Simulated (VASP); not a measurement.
# SiC: elastic constants with PBE

Crystal: SiC.

```xyz
2
Lattice="0.0000 2.1644 2.1644 2.1644 0.0000 2.1644 2.1644 2.1644 0.0000" Properties=species:S:1:pos:R:3 pbc="T T T"
Si    0.0000    0.0000    0.0000
C     3.2466    3.2466    3.2466
```

| Quantity | Value |
| --- | --- |
| Program | VASP 6.6.1 |
| Task | elastic constants |
| Functional | PBE |
| Potentials or basis | VASP PAW PBE potentials, release 64 (Si, C) |
| Cutoff | 600 eV |
| k mesh | 12 × 12 × 12 |
| Occupations | gaussian, width 0.01 eV |
| Spin | no spin polarisation |
| Dipole correction | no |
| Ions in elastic constants | relaxed |
| Further INCAR settings | ALGO = Normal; EDIFF = 1e-08; NBANDS = 11; IBRION = 6; POTIM = 0.015; NSW = 1; ISIF = 3 |

```
Elastic constants C11, C12, C44                         : 413, 156, 255 GPa
Voigt bulk modulus                                      : 242 GPa
Highest phonon frequency at Γ, LO-TO splitting left out : 806 cm⁻¹
```

Phonon frequencies in cm⁻¹ (negative: imaginary):
| q point | frequencies |
| --- | --- |
| (0.000, 0.000, 0.000) | 0 0 0 806 806 806 |

Elastic tensor in Voigt notation (GPa, in the Cartesian axes of the cell as first typed):
```
413 156 156   0   0   0
156 413 156   0   0   0
156 156 413   0   0   0
  0   0   0 255   0   0
  0   0   0   0 255   0
  0   0   0   0   0 255
```

Clamped-ion elastic tensor (GPa):
```
413 156 156   0   0   0
156 413 156   0   0   0
156 156 413   0   0   0
  0   0   0 290   0   0
  0   0   0   0 290   0
  0   0   0   0   0 290
```

Run time: 4.4 min on 1 thread of Intel Xeon 6975P-C (shared host), peak memory 0.33 GiB.

Note on the elastic constants: the cell is under a pressure of 7.8 GPa, the mean of the first three numbers on the first "in kB" line of OUTCAR. By the convention of its IBRION = 6 tables, VASP leaves the pressure out of the nine constants of the upper-left block (C11, C12, …, C33). The slopes of stress against strain, which give the moduli and decide stability, include it. So 7.8 GPa was added to those nine, and the others, such as C44, are unchanged. That makes C11 413 GPa in place of 406, and the Voigt bulk modulus 242 GPa in place of 234.

Caveat: the cell is under stress, which shifts elastic constants.
